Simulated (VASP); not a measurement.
Input of a VASP 6.6.1 run:

Contents of INCAR:

```
PREC = Accurate ; ENCUT = 520
EDIFF = 1E-7 ; ISMEAR = 0
SIGMA = 0.1 ; LREAL = F
LASPH = T ; NELM = 80
ALGO = Fast ; ISIF = 2
LWAVE = F ; LCHARG = F
GGA = PE ; NBANDS = 30
```

KPOINTS

```
Automatic mesh
0
Gamma
  6 6 6
```

File POSCAR:

```
GaAuC2N2
1.0
   -1.5619975434      2.6807269989      5.2296602844
    1.5619975434     -2.6807269989      5.2296602844
    1.5619975434      2.6807269989     -5.2296602844
Ga C Au N
1 2 1 2
Direct
    0.0000000000      0.0000000000      0.0000000000
    0.2002561464      0.2002561464      0.0000000000
    0.7997438536      0.7997438536      0.0000000000
    0.5000000000      0.5000000000      0.0000000000
    0.3120125447      0.3120125447      0.0000000000
    0.6879874553      0.6879874553      0.0000000000
```

Potentials or basis: VASP PAW PBE potentials, release 64 (Ga_d, C, Au, N).

Run with:

```console
$ cat potpaw_PBE.64/Ga_d/POTCAR potpaw_PBE.64/C/POTCAR potpaw_PBE.64/Au/POTCAR potpaw_PBE.64/N/POTCAR > POTCAR
$ mpirun -np 1 vasp_std > vasp.out
```

Question: What does it give for the largest force?

Answer: 0.387 eV/Å.

Question: Predict the pressure.

Answer: 0.4 GPa.

Question: What does it give for the band gap on the k mesh?

Answer: Zero (bands 21 and 22 overlap by 0.87 eV).

Stress tensor (GPa, compression positive):
```
-0.23  0.00  0.00
 0.00 -0.19  0.00
 0.00  0.00  1.53
```

Caveat: spin-orbit coupling is left out, which moves the levels of the heavy elements.

Cost: the PBE single point behind this (6 atoms in its input) took 9.2 min of wall time on one MPI rank of virtual AMD Turin. The host was shared, so the time is rough.
